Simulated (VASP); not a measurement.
Input of a VASP 6.6.1 run:

File INCAR:

```
ALGO     = Fast           # electronic algorithm
EDIFF    = 1E-8           # SCF threshold, eV
ENCUT    = 600            # plane-wave cutoff, eV
GGA      = CA             # functional
IBRION   = 6              # ionic algorithm
ISIF     = 3              # what is computed and relaxed
ISMEAR   = -1             # smearing method
LASPH    = True           # aspherical terms in the spheres
LCHARG   = True           # write CHGCAR
LREAL    = False          # projectors in reciprocal space
LWAVE    = False          # write WAVECAR
NELM     = 80             # most SCF steps
NFREE    = 2            
NSW      = 1              # ionic steps
POTIM    = 0.015          # step
PREC     = Accurate       # precision mode
SIGMA    = 0.05           # smearing width, eV
```

File KPOINTS:

```
k-points
0
Gamma
  7 7 7
```

File POSCAR:

```
Pb
1.0
    0.0000000000      2.4750200000      2.4750200000
    2.4750200000      0.0000000000      2.4750200000
    2.4750200000      2.4750200000      0.0000000000
Pb
1
Direct
    0.0000000000      0.0000000000      0.0000000000
```

Potentials or basis: VASP PAW LDA potentials, release 64 (Pb_d).

Launch:

```console
$ cat potpaw_LDA.64/Pb_d/POTCAR > POTCAR
$ mpirun -np 1 vasp_std > vasp.out
```

**Question.** Predict the elastic constants C11, C12, C44.

**Answer.** 57, 39, 27 GPa.

**Question.** Estimate the Voigt bulk modulus.

**Answer.** 45 GPa.

Elastic tensor in Voigt notation (GPa, in the Cartesian axes of the cell as first typed):
```
57 39 39  0  0  0
39 57 39  0  0  0
39 39 57  0  0  0
 0  0  0 27  0  0
 0  0  0  0 27  0
 0  0  0  0  0 27
```

Note on the elastic constants: the cell is under a tension of 1.4 GPa (a pressure of −1.4 GPa), the mean of the first three numbers on the first "in kB" line of OUTCAR. By convention, VASP's IBRION = 6 tables give the curvature of the energy in logarithmic strain, while the moduli and stability follow from the slopes of stress against strain. In a stressed cell the two differ by the pressure in the nine constants of the upper-left block (C11, C12, …, C33). So 1.4 GPa was taken from those nine, and the others, such as C44, are unchanged. That makes C11 57 GPa in place of 59, and the Voigt bulk modulus 45 GPa in place of 46.

Caveat: the cell is under stress, which shifts elastic constants.

Timing: the LDA elastic-constant run behind this took 6.6 min of wall time on one MPI rank of Intel Xeon Platinum 8259CL (Skylake/Cascade Lake). The host was shared with other jobs, which can slow a run.
